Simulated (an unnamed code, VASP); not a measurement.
# One calculation of CeO2, two programs

The input POSCAR:

```
CeO2
1.0
    0.0000000000      2.7659251724      2.7659251724
    2.7659251724      0.0000000000      2.7659251724
    2.7659251724      2.7659251724      0.0000000000
Ce O
1 2
Direct
    0.0000000000      0.0000000000      0.0000000000
    0.2500000000      0.2500000000      0.2500000000
    0.7500000000      0.7500000000      0.7500000000
```

Contents of INCAR.step1:

```
SYSTEM = CeO2
ALGO = Normal
EDIFF = 1E-5
ENCUT = 520
GGA = PE
ISIF = 2
ISMEAR = -1
LASPH = .True.
LCHARG = .False.
LREAL = .False.
LWAVE = .True.
NBANDS = 19
NELM = 80
PREC = Accurate
SIGMA = 0.05
```

Contents of INCAR.step2:

```
SYSTEM = CeO2
ALGO = Normal
EDIFF = 1E-7
ENCUT = 520
GGA = PE
HFSCREEN = 0.2079
ISIF = 2
ISMEAR = -1
ISTART = 1
LASPH = .True.
LCHARG = .False.
LHFCALC = .True.
LREAL = .False.
LWAVE = .False.
NBANDS = 19
NELM = 80
PREC = Accurate
PRECFOCK = Normal
SIGMA = 0.05
```

File KPOINTS:

```
k-points
0
Gamma
  4 4 4
  0 0 0
```

Input for the unnamed code:

```yaml
crystal:
  lattice:
    - [0.0, 2.765925172429, 2.765925172429]
    - [2.765925172429, 0.0, 2.765925172429]
    - [2.765925172429, 2.765925172429, 0.0]
  atoms:
    - { symbol: Ce, position: [0.0, 0.0, 0.0] }
    - { symbol: O, position: [0.25, 0.25, 0.25] }
    - { symbol: O, position: [0.75, 0.75, 0.75] }
kpoints:
  mp_grid: { grid: [4, 4, 4] }
hamiltonian:
  xc: hse06
  pseudopotentials: { kind: paw }
scf:
  occupations: { method: fermi_dirac, width: 0.05 }
output:
  forces: true
  stress: true
  eigenvalues: true
```

Alike in both runs: task single point; functional HSE06; k mesh 4 × 4 × 4; occupations fermi-dirac, width 0.05 eV; no spin polarisation.

|  | VASP | unnamed code |
| --- | --- | --- |
| version | VASP 6.6.1 | unnamed-code development build |
| potentials or method | VASP PAW PBE potentials, release 64 (Ce, O), cutoff 520 eV | plane waves, PAW datasets (generated soft set 1) |
| valence electrons in the cell | 24 | 24 |

```tsv
	VASP	unnamed code	unnamed code less VASP
gap on the k mesh at the Fermi level (eV)	3.26	3.31	+0.049
```

The unnamed code's warnings: stress exchange threshold loose, stress scf threshold loose.

The k mesh is coarse, so the values compare programs but aren't converged. Neither program's run includes spin-orbit coupling.

The command was `mpirun -np 1 vasp_std > vasp.out`.
